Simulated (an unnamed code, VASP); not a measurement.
## One calculation of GaN, two programs

```
Ga N
1.0
     3.15168    0.00000    0.00000
    -1.57584    2.72944    0.00000
     0.00000    0.00000    4.83000
Ga N
2 2
Direct
  0.33333 0.66667 0.99930
  0.66667 0.33333 0.49930
  0.33333 0.66667 0.37570
  0.66667 0.33333 0.87570
```

Alike in both runs: task single point; functional LDA; k mesh 12 × 12 × 6; occupations gaussian, width 0.05 eV; no spin polarisation.

|  | VASP | unnamed code |
| --- | --- | --- |
| version | VASP 6.6.1 | unnamed code |
| potentials or method | VASP PAW LDA potentials, release 64 (Ga_d, N) | scalar-relativistic, plane waves, PAW |
| plane-wave cutoff (eV) | 520 | 520 |
| valence electrons in the cell | 36 | 36 |

VASP gave:

| Property | Result |
| --- | --- |
| gap on the k mesh at the Fermi level (eV) | 2.54 |
| least direct gap on the mesh (eV) | 2.54 |
| pressure (GPa) | 17.2 |
| traceless stress, the component that is largest in VASP (GPa) | 22.08 |
| rms of the force components (eV/Å) | 0.686 |

Q: Estimate the unnamed code's values.

A: gap on the k mesh at the Fermi level (eV): 2.53; least direct gap on the mesh (eV): 2.53; pressure (GPa): 15.7; traceless stress, the component that is largest in VASP (GPa): 21.78; rms of the force components (eV/Å): 0.669.

LDA's correlation is that of Perdew and Zunger in VASP and of Perdew and Wang (1992) in the unnamed code. Atom by atom the forces differ by 0.017 eV/Å (rms over components).

How long it took:

|  | VASP | unnamed code |
| --- | --- | --- |
| wall time | not given | 15 s |
| run on | 1 core | 1 thread |
| processor | Intel Xeon 6975P-C (Granite Rapids) | Arm Neoverse N1 |
| launch command | `mpirun -np 1 vasp_std > vasp.out` | `dft run input.yaml --threads 1 --pin off --max-ram 2048MiB --backend cpu --events-out ev --progress --plain --runs-dir out` |

Each run was timed once on a host shared with other jobs, which can slow it. A time includes anything else that the run computed. The unnamed code was a development build. These times show the scale of the cost.
